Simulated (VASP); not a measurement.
Write the native input for VASP 6.6.1 that does the following.

```
Task                   : single point
Functional             : PBE
Dispersion             : D3(BJ)
Potentials or basis    : VASP PAW PBE potentials, release 64 (Rh_pv, Se)
Cutoff                 : 400 eV
k mesh                 : 2 × 3 × 1
Occupations            : gaussian, width 0.05 eV
Spin                   : no spin polarisation
Dipole correction      : no
Further INCAR settings : ALGO = Normal; EDIFF = 1e-06; NBANDS = 137; NELMDL = -8
```

The structure of Rh16Se lies in POSCAR:

```
Rh16Se
1.0
    7.6000000000      0.0000000000      0.0000000000
    0.0000000000      5.3740120000      0.0000000000
    0.0000000000      0.0000000000     17.0305090000
Rh Se
16 1
Direct
    0.2500000000      0.2500000000      0.0587182098
    0.7500000000      0.2500000000      0.0587182098
    0.2500000000      0.7500000000      0.0587182098
    0.7500000000      0.7500000000      0.0587182098
   -0.0013815789      0.0012435774      0.1292535649
    0.5013727632      0.0012182704      0.1292700647
   -0.0013884211      0.4988088973      0.1291921457
    0.5013984211      0.4988589531      0.1292103483
    0.2500227632      0.2501886858      0.2158638946
    0.7500389474      0.2498913289      0.2132857568
    0.2499780263      0.7501062521      0.2069582888
    0.7499805263      0.7501618902      0.2163315260
   -0.0004571053      0.0024849219      0.2868392248
    0.5005459211      0.0025539578      0.2868321199
   -0.0004444737      0.4976741771      0.2868789183
    0.5006236842      0.4976678504      0.2868115686
    0.2501027632      0.7492995922      0.3527664969
```

The input as run:

INCAR

```
SYSTEM = Rh16Se
  PREC = Accurate
  ENCUT = 400
  EDIFF = 1E-6
  ISMEAR = 0
  SIGMA = 0.05
  LREAL = .False.
  LASPH = .True.
  NELM = 120
  ALGO = Normal
  ISIF = 2
  LWAVE = .False.
  LCHARG = .False.
  GGA = PE
  IVDW = 12
  NBANDS = 137
  GGA_COMPAT = .False.
  NELMDL = -8
```

KPOINTS

```
regular mesh
0
Gamma
  2 3 1
  0 0 0
```

Potentials or basis: VASP PAW PBE potentials, release 64 (Rh_pv, Se).

Launch:

```sh
$ cat potpaw_PBE.64/Rh_pv/POTCAR potpaw_PBE.64/Se/POTCAR > POTCAR
$ mpirun -np 1 vasp_std > vasp.out
```

It gave:

| Item | Value |
| --- | --- |
| Largest force | 0.659 eV/Å |
| Band gap on the k mesh | zero (bands 123 and 124 overlap by 0.36 eV) |
| Dispersion energy per atom | -0.392 eV |

Caveat: the k points lie up to 0.41 Å⁻¹ apart; there is no dipole correction, which matters where the two faces differ.

Wall time 22 min on 1 thread of Oxide Virtual Turin-like Processor, with other jobs on the host, peak memory 0.54 GiB.
